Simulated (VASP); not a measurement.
Write the native input for VASP 6.6.1 that does the following.

```
Task                   : single point
Functional             : PBE
Potentials or basis    : VASP PAW PBE potentials, release 64 (Mn_pv, Hg)
Cutoff                 : 520 eV
k mesh                 : 10 × 10 × 10
Occupations            : fermi-dirac, width 0.1 eV
Spin                   : no spin polarisation
Dipole correction      : no
Further INCAR settings : ALGO = Normal; EDIFF = 1e-07; NBANDS = 20
```

The structure of MnHg lies in POSCAR:

```
MnHg
1.0
    3.1401942063      0.0000000000      0.0000000000
    0.0000000000      3.1401942063      0.0000000000
    0.0000000000      0.0000000000      3.1401942063
Mn Hg
1 1
Direct
    0.5000000000      0.5000000000      0.5000000000
    0.0000000000      0.0000000000      0.0000000000
```

The input as run:

INCAR

```
PREC     = Accurate       # precision mode
ENCUT    = 520            # plane-wave cutoff, eV
EDIFF    = 1E-7           # SCF threshold, eV
ISMEAR   = -1             # smearing method
SIGMA    = 0.1            # smearing width, eV
LREAL    = F              # projectors in reciprocal space
LASPH    = T              # aspherical terms in the spheres
NELM     = 80             # most SCF steps
ALGO     = Normal         # electronic algorithm
ISIF     = 2              # what is computed and relaxed
LWAVE    = F              # write WAVECAR
LCHARG   = T              # write CHGCAR
GGA      = PE             # functional
LELF     = T              # ELF
LVHAR    = T            
NBANDS   = 20             # bands
```

KPOINTS

```
Automatic mesh
0
Gamma
  10 10 10
```

Potentials or basis: VASP PAW PBE potentials, release 64 (Mn_pv, Hg).

Command:

```bash
$ cat potpaw_PBE.64/Mn_pv/POTCAR potpaw_PBE.64/Hg/POTCAR > POTCAR
$ mpirun -np 1 vasp_std > vasp.out
```

Results of the run:

- Pressure: 2.8 GPa
- Band gap on the k mesh: zero (an odd number of electrons rules out a gap without spin polarisation)

Caveat: spin-orbit coupling is left out, which moves the levels of the heavy elements; the run has no spin polarisation.

Run time: 37 s on 1 thread of Intel Xeon 8259CL, on a shared host, peak memory 0.16 GiB.
